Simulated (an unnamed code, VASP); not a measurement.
CuO: VASP beside the unnamed code

```
Cu O
1.0
     2.93598    0.00000    0.00000
     0.03984    2.93575    0.00000
     0.01784    0.01758    5.27786
Cu O
2 2
Direct
  0.00000 0.50000 0.00000
  0.50000 0.00000 0.50000
  0.99842 0.00167 0.74989
  0.00158 0.99833 0.25011
```

Alike in both runs: task single point; functional LDA; k mesh 9 × 9 × 5; occupations fermi-dirac, width 0.05 eV; no spin polarisation.

|  | VASP | unnamed code |
| --- | --- | --- |
| version | VASP 6.6.1 | unnamed code |
| potentials or method | VASP PAW LDA potentials, release 64 (Cu, O) | unnamed-code PAW |
| plane-wave cutoff (eV) | 520 | 420 |
| valence electrons in the cell | 34 | 50 |

VASP gave:

```
gap on the k mesh at the Fermi level (eV)                     : none
pressure (GPa)                                                : -15.6
traceless stress, the component that is largest in VASP (GPa) : -5.77
rms of the force components (eV/Å)                            : 0.007
```

Question: What did the unnamed code give for the same quantities?

Answer: gap on the k mesh at the Fermi level (eV): none; pressure (GPa): -16.3; traceless stress, the component that is largest in VASP (GPa): -6.04; rms of the force components (eV/Å): 0.007.

LDA's correlation is that of Perdew and Zunger in VASP and of Perdew and Wang (1992) in the unnamed code. Atom by atom the forces differ by 0.000 eV/Å (rms over components). A gap of «none» marks a metal or a gap that the smearing closes. VASP's potentials hold 34 valence electrons a cell and the unnamed code's 50, so a difference there can come from the potentials and not from the codes.

Time and hardware:

|  | VASP | unnamed code |
| --- | --- | --- |
| wall time | not given | 6.5 s |
| run on | 1 core | 2 threads |
| processor | Intel Xeon 6975P-C (Granite Rapids) | Arm Neoverse V2 |
| launch command | `mpirun -np 1 vasp_std > vasp.out` | `dft run input.yaml --threads 2 --pin off --max-ram 5632MiB --backend cpu --events-out ev --progress --plain --runs-dir out` |

Each run was timed once on a shared host, so it is rough. A time includes anything else that the run computed. The unnamed code was a development build.
